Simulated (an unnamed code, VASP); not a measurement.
**Two plane-wave programs on FePt**

```
Fe Pt
1.0
     2.72165    0.00000    0.00000
     0.00000    2.72165    0.00000
     0.00000    0.00000    3.70000
Fe Pt
1 1
Direct
  0.50000 0.50000 0.50000
  0.00000 0.00000 0.00000
```

Alike in both runs: task single point; functional LDA; k mesh 12 × 12 × 10; occupations gaussian, width 0.05 eV; collinear spin.

|  | VASP | unnamed code |
| --- | --- | --- |
| version | VASP 6.6.1 | unnamed code |
| potentials or method | VASP PAW LDA potentials, release 64 (Fe_sv, Pt_sv_GW) | scalar-relativistic, plane waves, PAW |
| plane-wave cutoff (eV) | 690 | 420 |
| valence electrons in the cell | 34 | 34 |

The unnamed code gave:

| Quantity | Value |
| --- | --- |
| gap on the k mesh at the Fermi level (eV) | none |
| pressure (GPa) | -11.3 |
| traceless stress, the component that is largest in VASP (GPa) | 1.68 |
| net moment per atom (μB) | 1.61 |
| size of the moment on the site where the two differ most (μB) | 2.86 |

Problem. Which values does VASP return?

Solution. gap on the k mesh at the Fermi level (eV): none; pressure (GPa): -11.9; traceless stress, the component that is largest in VASP (GPa): 1.80; net moment per atom (μB): 1.59; size of the moment on the site where the two differ most (μB): 2.71.

LDA's correlation is that of Perdew and Zunger in VASP and of Perdew and Wang (1992) in the unnamed code. Site moments also hang on the region over which each program counts them. A gap of «none» marks a metal or a gap that the smearing closes.

Spin-orbit coupling is off throughout.

Cost of the runs:

|  | VASP | unnamed code |
| --- | --- | --- |
| wall time | not given | 5.8 s |
| run on | 1 core | 4 threads |
| processor | Intel Xeon 6975P-C (Granite Rapids) | Arm Neoverse V1 |
| launch command | `mpirun -np 1 vasp_std > vasp.out` | `dft run input.yaml --threads 4 --pin off --max-ram 9216MiB --backend cpu --events-out ev --progress --plain --runs-dir out` |

Each run was timed once on a host shared with other jobs, which can slow it. A time includes anything else that the run computed. The unnamed code was a development build.
